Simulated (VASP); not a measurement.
Set up this calculation in VASP 6.6.1, as the native input.

- Task: single point
- Functional: LDA
- Potentials or basis: VASP PAW LDA potentials, release 64 (Ce)
- Cutoff: 500 eV
- k mesh: 10 × 10 × 10
- Occupations: fermi-dirac, width 0.1 eV
- Spin: collinear spin, ferromagnetic start
- Starting moments: [1.0] μB
- Dipole correction: no
- Further INCAR settings: ALGO = Normal; EDIFF = 1e-06; NBANDS = 16

The structure of Ce lies in POSCAR:

```
Ce
1.0
    0.0000000000      2.3956168288      2.3956168288
    2.3956168288      0.0000000000      2.3956168288
    2.3956168288      2.3956168288      0.0000000000
Ce
1
Direct
    0.0000000000      0.0000000000      0.0000000000
```

These files were run (other wordings do the same):

INCAR

```
SYSTEM = Ce
ALGO = Normal
EDIFF = 1E-6
ENCUT = 500
GGA_COMPAT = .False.
ISIF = 2
ISMEAR = -1
ISPIN = 2
LASPH = .True.
LCHARG = .False.
LMAXMIX = 6
LORBIT = 11
LREAL = .False.
LWAVE = .False.
MAGMOM = 1
NBANDS = 16
NELM = 200
PREC = Accurate
SIGMA = 0.1
```

KPOINTS

```
k-points
0
Gamma
  10 10 10
  0 0 0
```

Potentials or basis: VASP PAW LDA potentials, release 64 (Ce).

Run with:

```sh
$ cat potpaw_LDA.64/Ce/POTCAR > POTCAR
$ mpirun -np 1 vasp_std > vasp.out
```

Results of the run:

```yaml
Pressure: -6.6 GPa
Band_gap_on_the_k_mesh: zero (filled and empty bands overlap)
Net_moment: 0.00 μB per cell
Valence_electrons_inside_the_program's_atomic_spheres: Ce 9.89
```

Caveat: the magnetic or orbital state may not be the lowest; the cell stands under tension; the moments typed at the start vanished in this run; spin-orbit coupling is left out, which moves the levels of the heavy elements; semilocal functionals describe open f shells poorly, which spoils levels, moments and volumes.

It took 65 s on 1 thread of Intel Xeon 8481C, on a shared host, peak memory 0.18 GiB.
